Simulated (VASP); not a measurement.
# C in VASP: single point with PBEsol

Aim: the single point of C with PBEsol.

All numbers are computed with VASP 6.6.1; they aren't measurements. Logs are shortened: lines on timing, memory, paths and dates and some standing lists are left out, and cuts for length are marked.

**1. The cell of the first run**

The cell holds a wire or tube with vacuum around it, 8 atoms: a = 2.459 Å, b = 8.870 Å, c = 23.886 Å, α = 90.00°, β = 90.00°, γ = 97.97°.

**2. Single point, PBEsol**

The input, INCAR:

```
SYSTEM = C
PREC     = Accurate       ! precision mode
ENCUT    = 520            ! plane-wave cutoff, eV
EDIFF    = 1E-6           ! SCF threshold, eV
ISMEAR   = 0              ! smearing method
SIGMA    = 0.1            ! smearing width, eV
LREAL    = .False.        ! projectors in reciprocal space
LASPH    = .True.         ! aspherical terms in the spheres
NELM     = 100            ! most SCF steps
ALGO     = Normal         ! electronic algorithm
ISIF     = 2              ! what is computed and relaxed
LWAVE    = .False.        ! write WAVECAR
LCHARG   = .False.        ! write CHGCAR
LDIPOL   = .True.       
IDIPOL   = 3            
DIPOL    = 0.5 0.5 0.500
GGA      = PS             ! functional
ISYM     = 0            
NBANDS   = 26             ! bands
```

The input, KPOINTS:

```
Automatic mesh
0
Gamma
  12 4 1
  0 0 0
```

The input, POSCAR:

```
C
1.0
    2.4588140219      0.0000000000      0.0000000000
   -1.2294070110      8.7848638262      0.0000000000
    0.0000000000      0.0000000000     23.8863084262
C
8
Direct
    0.0391697950      0.0783395900      0.3558523924
    0.5489622438      0.0979244875      0.3846819140
    0.5685471413      0.1370942825      0.4423409570
    0.0783395900      0.1566791801      0.4711704785
    0.0983387834      0.1966788025      0.5293455207
    0.6080952746      0.2161916933      0.5575391934
    0.6288519080      0.2577090326      0.6172518038
    0.1376138347      0.2752333422      0.6423350282
```

Potentials or basis: VASP PAW PBE potentials, release 64 (C).

Command:

```console
$ cat potpaw_PBE.64/C/POTCAR > POTCAR
$ mpirun -np 1 vasp_std > vasp.out
```

OUTCAR:

```text
SYSTEM = C
   PREC = Accurate
   ENCUT = 520
   EDIFF = 1E-6
   ISMEAR = 0
   LREAL = .False.
   LASPH = .True.
   NELM = 100
   ISIF = 2
   GGA = PS
   ISYM = 0

 ion  position               nearest neighbor table
   1  0.039  0.078  0.356-   2 1.42   2 1.42
   2  0.549  0.098  0.385-   3 1.42   1 1.42   1 1.42
   3  0.569  0.137  0.442-   2 1.42   4 1.42   4 1.42
   4  0.078  0.157  0.471-   3 1.42   3 1.42   5 1.43
   5  0.098  0.197  0.529-   6 1.41   6 1.41   4 1.43
   6  0.608  0.216  0.558-   5 1.41   5 1.41   7 1.47
   7  0.629  0.258  0.617-   8 1.38   8 1.38   6 1.47
   8  0.138  0.275  0.642-   7 1.38   7 1.38

IMPORTANT INFORMATION: All symmetrisations will be switched off!
NOSYMM: (Re-)initialisation of all symmetry stuff for point group C_1.

----------------------------------------------------------------------------------------

                                     Primitive cell

  volume of cell :     515.9525

  direct lattice vectors                    reciprocal lattice vectors
     2.458814022  0.000000000  0.000000000     0.406700137  0.056916079  0.000000000
    -1.229407011  8.784863826  0.000000000     0.000000000  0.113832157  0.000000000
     0.000000000  0.000000000 23.886308426     0.000000000  0.000000000  0.041864987

  length of vectors
     2.458814022  8.870472030 23.886308426     0.410663416  0.113832157  0.041864987

  position of ions in fractional coordinates (direct lattice)
     0.039169795  0.078339590  0.355852392
     0.548962244  0.097924488  0.384681914
     0.568547141  0.137094283  0.442340957
     0.078339590  0.156679180  0.471170478
     0.098338783  0.196678803  0.529345521
     0.608095275  0.216191693  0.557539193
     0.628851908  0.257709033  0.617251804
     0.137613835  0.275233342  0.642335028

  ion indices of the primitive-cell ions
   primitive index   ion index
                 1           1
                 2           2
                 3           3
                 4           4
                 5           5
                 6           6
                 7           7
                 8           8

----------------------------------------------------------------------------------------

 KPOINTS: Automatic mesh

Automatic generation of k-mesh.
 Grid dimensions read from file:
 generate k-points for:   12    4    1
[... 95 lines left out ...]
   TEBEG  =    0.0;   TEEND  =   0.0 temperature during run
   PSTRESS=    0.0 pullay stress
   NELECT =      32.0000    total number of electrons
   NUPDOWN=      -1.0000    fix difference up-down
   EMIN   =  10.00;   EMAX   =-10.00  energy-range for DOS
   EFERMI =   0.00;   METHOD = LEGACY
   ISMEAR =     0;   SIGMA  =   0.10  broadening in eV -4-tet -1-fermi 0-gaus
   EFERMI_NEDOS =   21; number of points for ismear=-14 and -15
   IALGO  =     38    algorithm
   IMIX   =      4    mixing-type and parameters
     AMIX     =   0.40;   BMIX     =  1.00
     AMIX_MAG =   1.60;   BMIX_MAG =  1.00
  volume/ion in A,a.u.               =      64.49       435.23
  Fermi-wavevector in a.u.,A,eV,Ry     =   0.648020  1.224580  5.713489  0.419930
  Thomas-Fermi vector in A             =   1.716517
   LORBIT       =      0    0 simple, 1 ext, 2 COOP (PROOUT), +10 PAW based schemes
   GGA     = PS    functional components
   LHFCALC =     F    Hartree Fock is set to
   AEXX    =    0.0000 exact exchange contribution
   IVDW    =     0    specifies the selected vdW correction
   LEPSILON=     F    determine dielectric tensor
   LRPA    =     F    only Hartree local field effects (RPA)
 non-spin polarized calculation
 Gauss-broadening in eV      SIGMA  =   0.10
  energy-cutoff  :      520.00
  volume of cell :      515.95
 maximum number of plane-waves:     13985
   NGX =  9   NGY = 33   NGZ = 89

 dipolmoment           0.000000      0.000000      0.042677 electrons x Angstroem

 number of electron      32.0000000 magnetization

 dipolmoment           0.000000      0.000000     -0.051230 electrons x Angstroem

 Free energy of the ion-electron system (eV)
  ---------------------------------------------------
  ext. energy  EPLUGINS =         0.00000000
  ---------------------------------------------------
  free energy    TOTEN  =       -70.28019356 eV

  energy without entropy =      -70.24561871  energy(sigma->0) =      -70.26290613

 E-fermi :  -4.3105     XC(G=0):  -2.1077

 val. band max:       -4.3180528449   @ k =   0.0833   0.5000   0.0000
 cond. band min:      -4.2861602911   @ k =   0.2500   0.0000   0.0000
 fundamental gap:      0.0318925538
 Fermi energy:        -4.3105098507

 k-point     1 :       0.0000    0.0000    0.0000
  band No.  band energies     occupation
      1     -23.3514      2.00000
      2     -22.3227      2.00000
      3     -20.7395      2.00000
      4     -18.8395      2.00000
      5     -15.3998      2.00000
      6     -12.3925      2.00000
[... 685 lines left out ...]
     25       4.0903      0.00000
     26       4.2877      0.00000

 [... further k-points ...]

------------------------ aborting loop because EDIFF is reached ----------------------------------------

 vacuum level on the upper side and lower side of the slab       (xc-potential included)        -0.325         0.091

  FORCE on cell =-STRESS in cart. coord.  units (eV):
  Direction    XX          YY          ZZ          XY          YZ          ZX
  --------------------------------------------------------------------------------------
  -------------------------------------------------------------------------------------
  Total        1.7919910     -0.0032863      0.2883804      0.0000130      0.0957667      0.0001110
  in kB        5.5646347     -0.0102047      0.8955021      0.0000405      0.2973826      0.0003447
  external PRESSURE =       2.1499773 kB  Pullay stress =       0.0000000 kB

 VOLUME and BASIS-vectors are now :
 -----------------------------------------------------------------------------
  energy-cutoff  :      520.00
  volume of cell :      515.95
      direct lattice vectors                 reciprocal lattice vectors
     2.458814022  0.000000000  0.000000000     0.406700137  0.056916079  0.000000000
    -1.229407011  8.784863826  0.000000000     0.000000000  0.113832157  0.000000000
     0.000000000  0.000000000 23.886308426     0.000000000  0.000000000  0.041864987

 POSITION                                       TOTAL-FORCE (eV/Angst)
 -----------------------------------------------------------------------------------
     -0.00000      0.68820      8.50000        -0.000210      0.454058      1.841483
      1.22941      0.86025      9.18863         0.000179     -0.731006     -2.936140
      1.22941      1.20435     10.56589        -0.000163      0.314772      1.278886
     -0.00000      1.37641     11.25452         0.000120     -0.052160     -0.243847
     -0.00000      1.72780     12.64411        -0.000002      0.000443     -0.000154
      1.22941      1.89921     13.31755        -0.000017      0.001291      0.007352
      1.22940      2.26394     14.74387         0.000126     -0.001828      0.001720
     -0.00001      2.41789     15.34301        -0.000032      0.014430      0.050701
 -----------------------------------------------------------------------------------
    total drift:                                0.000969      0.000012     -0.000321

  FREE ENERGIE OF THE ION-ELECTRON SYSTEM (eV)
  ---------------------------------------------------
  free  energy   TOTEN  =       -70.2801935563 eV

  energy  without entropy=      -70.2456187127  energy(sigma->0) =      -70.26290613

 vacuum level on the upper side and lower side of the slab         1.280         1.708
```

OSZICAR:

```text
N       E                     dE             d eps       ncg     rms          rms(c)
DAV:   1     0.241745038086E+03    0.24175E+03   -0.11402E+04  1544   0.867E+02
DAV:   2    -0.317772920771E+02   -0.27352E+03   -0.25525E+03  2178   0.190E+02
DAV:   3    -0.736468493063E+02   -0.41870E+02   -0.41157E+02  1696   0.863E+01
[... 18 lines left out ...]
DAV:  22    -0.702801390558E+02   -0.50759E-04   -0.64643E-06  1454   0.829E-03    0.927E-03
DAV:  23    -0.702801708778E+02   -0.31822E-04   -0.25613E-06  1436   0.589E-03    0.437E-03
DAV:  24    -0.702801862888E+02   -0.15411E-04   -0.11219E-06  1408   0.340E-03    0.179E-03
DAV:  25    -0.702801926712E+02   -0.63824E-05   -0.42662E-07  1260   0.256E-03    0.250E-03
DAV:  26    -0.702801935563E+02   -0.88513E-06   -0.59966E-08  1274   0.128E-03
   1 F= -.70280194E+02 E0= -.70262906E+02  d E =-.345748E-01
```

It took 5.4 min on 1 thread of AMD EPYC 9R45 (Zen 5), shared host; peak memory 0.61 GiB.

What came out:

```
Free energy            : -70.2802 eV
Largest force          : 3.026 eV/Å
Band gap on the k mesh : zero (bands 16 and 17 overlap by 0.18 eV)
```

Forces in eV/Å, atoms in the order of the input:
```
C    0.000  0.454  1.841
C    0.000 -0.731 -2.936
C    0.000  0.315  1.279
C    0.000 -0.052 -0.244
C    0.000  0.000  0.000
C    0.000  0.001  0.007
C    0.000 -0.002  0.002
C    0.000  0.014  0.051
```

Levels at points of the mesh, in eV from the Fermi level:
| k point | band 12 | band 13 | band 14 | band 15 | band 16 | band 17 | band 18 | band 19 | band 20 | band 21 |
| --- | --- | --- | --- | --- | --- | --- | --- | --- | --- | --- |
| (0.00, 0.00, 0.00) | -4.43 | -4.26 | -3.12 | -2.84 | -0.06 | 0.32 | 3.24 | 4.01 | 4.97 | 5.58 |
| (0.50, 0.00, 0.00) | -2.36 | -2.32 | -2.08 | -0.51 | -0.27 | 0.41 | 0.90 | 2.10 | 2.50 | 2.90 |
| (0.00, 0.50, 0.00) | -4.43 | -4.26 | -3.12 | -2.84 | -0.06 | 0.32 | 3.24 | 4.60 | 4.78 | 5.42 |
| (0.50, 0.50, 0.00) | -2.36 | -2.32 | -2.08 | -0.51 | -0.27 | 0.41 | 0.90 | 2.10 | 2.50 | 2.90 |

Caveat: the PAW data sets were made with another functional, which shifts forces and pressure a little.

The gap in the log of VASP goes by the Fermi energy; the results here count the filled bands.